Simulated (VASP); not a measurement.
A run of VASP 6.6.1:

Contents of POSCAR:

```
YHSe
1.0
    3.7621358254      0.0000000000      0.0000000000
   -1.8810679127      3.2581051973      0.0000000000
    0.0000000000      0.0000000000      3.9486545735
Y H Se
1 1 1
Direct
    0.0000000000      0.0000000000      0.0000000000
    0.3333333333      0.6666666667      0.0000000000
    0.6666666667      0.3333333333      0.5000000000
```

Contents of INCAR.step1:

```
SYSTEM = YHSe
  ALGO = Normal
  EDIFF = 1E-5
  ENCUT = 550
  GGA = PE
  GGA_COMPAT = .False.
  ISMEAR = 0
  LASPH = .True.
  LCHARG = .False.
  LREAL = .False.
  LWAVE = .True.
  NBANDS = 16
  NELM = 120
  PREC = Accurate
  SIGMA = 0.01
```

File INCAR.step2:

```
SYSTEM = YHSe
  ALGO = Normal
  EDIFF = 1E-6
  ENCUT = 550
  GGA_COMPAT = .False.
  ISIF = 2
  ISMEAR = 0
  ISTART = 1
  LASPH = .True.
  LCHARG = .False.
  LMIXTAU = .True.
  LREAL = .False.
  LWAVE = .False.
  METAGGA = R2SCAN
  NBANDS = 16
  NELM = 120
  PREC = Accurate
  SIGMA = 0.01
```

The input KPOINTS:

```
k-points
0
Gamma
  8 8 6
  0 0 0
```

Potentials or basis: VASP PAW PBE potentials, release 64 (Y_sv, H, Se).

The run is started by

```sh
$ cat potpaw_PBE.64/Y_sv/POTCAR potpaw_PBE.64/H/POTCAR potpaw_PBE.64/Se/POTCAR > POTCAR
$ cp INCAR.step1 INCAR
$ mpirun -np 1 vasp_std > vasp.out
$ cp INCAR.step2 INCAR
$ mpirun -np 1 vasp_std > vasp.out
```

Hardware: 1 thread of Intel Xeon 8481C, with other jobs on the host.

**Question.** How long does it take, and how much memory?

**Answer.** Wall time 3 min on 1 thread of Intel Xeon 8481C, with other jobs on the host, peak memory 0.21 GiB. Counts: k points 40.
